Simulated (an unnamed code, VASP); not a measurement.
**One calculation of TiAl2, two programs**

```
Ti Al
1.0
     1.98679   -5.96919    0.00214
     2.04112    5.98698    0.05508
     0.05826    0.01765    4.12387
Ti Al
2 4
Direct
  0.65308 0.35730 0.00264
  0.35016 0.64652 0.00700
  0.00922 0.00993 0.01864
  0.82028 0.17159 0.50796
  0.15786 0.82804 0.50600
  0.49333 0.49240 0.48658
```

Change from the starting cell: kmesh displaced: [1, 1, 1] Gamma-centred.

Alike in both runs: task single point; functional PBEsol; k mesh 1 × 1 × 1; occupations gaussian, width 0.1 eV; no spin polarisation.

|  | VASP | unnamed code |
| --- | --- | --- |
| version | VASP 6.6.1 | unnamed code |
| potentials or method | VASP PAW PBE potentials, release 64 (Ti_sv, Al), cutoff 520 eV | scalar-relativistic, plane waves, PAW |
| valence electrons in the cell | 36 | 36 |

|  | VASP | unnamed code | unnamed code less VASP |
| --- | --- | --- | --- |
| gap on the k mesh at the Fermi level (eV) | 0.79 | 0.80 | +0.009 |
| least direct gap on the mesh (eV) | 0.79 | 0.80 | +0.009 |
| pressure (GPa) | -3.8 | -3.9 | -0.11 |
| traceless stress, the component that is largest in VASP (GPa) | -22.81 | -22.80 | +0.016 |
| rms of the force components (eV/Å) | 0.916 | 0.919 | +0.0026 |

VASP's potentials were made for PBE, not for PBEsol. Atom by atom the forces differ by 0.003 eV/Å (rms over components).

The k mesh is coarse, so the values compare programs but aren't converged.

Cost of the runs:

|  | VASP | unnamed code |
| --- | --- | --- |
| wall time | not given | 0.64 s |
| run on | 1 core | 1 thread |
| processor | AMD EPYC 9R45 (Zen 5) | Intel Xeon 6975P-C (Granite Rapids) |
| launch command | `mpirun -np 1 vasp_gam > vasp.out` | `dft run input.yaml --threads 1 --pin off --max-ram 2560MiB --backend cpu --events-out ev --progress --plain --runs-dir out` |

Each run was timed once on a host shared with other jobs, which can slow it. A time includes anything else that the run computed. The unnamed code was a development build. These times show the scale of the cost.
